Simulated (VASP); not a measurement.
Hf, 1 atom in the cell. The structure is cubic, space group Im-3m (No. 229). Conventional cell: a = 3.586 Å, b = 3.586 Å, c = 3.586 Å, α = 90.00°, β = 90.00°, γ = 90.00°. Within 4.1 Å of Hf (site symmetry m-3m) lie 14 Hf at 3.11 to 3.59 Å. This isn't the form of Hf at room conditions, which is hcp.

| Property | Result |
| --- | --- |
| Program | VASP 6.6.1 |
| Task | single point |
| Functional | PBEsol |
| Potentials or basis | VASP PAW PBE potentials, release 64 (Hf_pv) |
| Cutoff | 500 eV |
| k mesh | 14 × 14 × 14 |
| Occupations | fermi-dirac, width 0.05 eV |
| Spin | no spin polarisation |
| Dipole correction | no |
| Further INCAR settings | ALGO = Normal; EDIFF = 1e-06; NBANDS = 11 |

Potentials or basis: VASP PAW PBE potentials, release 64 (Hf_pv).

Command:

```bash
$ cat potpaw_PBE.64/Hf_pv/POTCAR > POTCAR
$ mpirun -np 1 vasp_std > vasp.out
```

Hardware: 1 thread of Intel Xeon 8481C, with other jobs on the host.

Q: How long does it take, and how much memory?

A: It took 16 s on 1 thread of Intel Xeon 8481C (shared host), peak memory 0.15 GiB. Counts: scf iterations 11, k points 104.
